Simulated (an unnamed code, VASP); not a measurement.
One calculation of Ag, two programs

File INCAR:

```
ALGO = Normal
EDIFF = 1E-8
ENCUT = 470
GGA = PS
GGA_COMPAT = False
ISIF = 2
ISMEAR = -1
LASPH = True
LCHARG = False
LEFG = True
LREAL = False
LWAVE = False
NBANDS = 26
NELM = 120
PREC = Accurate
SIGMA = 0.05
```

Contents of KPOINTS:

```
k-points
0
Gamma
  12 12 7
```

Contents of POSCAR:

```
Ag
1.0
    2.9222991408      0.0000000000      0.0000000000
   -1.4611495704      2.5307852934      0.0000000000
    0.0000000000      0.0000000000      4.7016618100
Ag
2
Direct
    0.1933333333      0.5966666667      0.1450000000
    0.8066666667      0.4033333333      0.8550000000
```

Input for the unnamed code:

```yaml
crystal:
  lattice:
    - [2.9222991408, 0.0, 0.0]
    - [-1.4611495704, 2.5307852934, 0.0]
    - [0.0, 0.0, 4.70166181]
  atoms:
    - { symbol: Ag, position: [0.1933333333, 0.5966666667, 0.145] }
    - { symbol: Ag, position: [0.8066666667, 0.4033333333, 0.855] }
kpoints:
  mp_grid: { grid: [12, 12, 7] }
scf:
  occupations: { method: fermi_dirac, width: 0.05 }
hamiltonian:
  xc: pbesol
  pseudopotentials: { kind: paw }
output:
  forces: true
  stress: true
  eigenvalues: true
  efg: { contact_densities: true }
  populations: true
```

Change from the starting cell: shortest bond scaled by 0.58, PAW files.

Alike in both runs: task electric field gradients; functional PBEsol; k mesh 12 × 12 × 7; occupations fermi-dirac, width 0.05 eV; no spin polarisation.

|  | VASP | unnamed code |
| --- | --- | --- |
| version | VASP 6.6.1 | unnamed code |
| potentials or method | VASP PAW PBE potentials, release 64 (Ag_sv_GW) | PAW with the unnamed code's default frozen-core files, scalar-relativistic |
| plane-wave cutoff (eV) | 470 | 420 |
| valence electrons in the cell | 38 | 38 |

|  | VASP | unnamed code | unnamed code less VASP |
| --- | --- | --- | --- |
| rms of the force components (eV/Å) | 35.860 | 35.010 | -0.8500 |
| size of Vzz on the site where it differs most (V/Å²) | 130.4 | 108.6 | -21.83 |

VASP's potentials were made for PBE, not for PBEsol. Atom by atom the forces differ by 0.850 eV/Å (rms over components). The functional is the same, so the differences come from potentials, cutoffs and numerics.

Noted on VASP's run: the cell as given lies far from equilibrium.

Run times:

|  | unnamed code | VASP |
| --- | --- | --- |
| wall time | 12 s | not given |
| run on | 1 thread | 1 core |
| processor | Arm Neoverse V2 | Intel Xeon Platinum 8488C (Sapphire Rapids) |
| launch command | `dft run input.yaml --threads 1 --pin off --max-ram 2048MiB --backend cpu --events-out ev --progress --plain --runs-dir out` | `mpirun -np 1 vasp_std > vasp.out` |

Each run was timed once on a shared host, so it is rough. A time includes anything else that the run computed. The unnamed code was a development build.
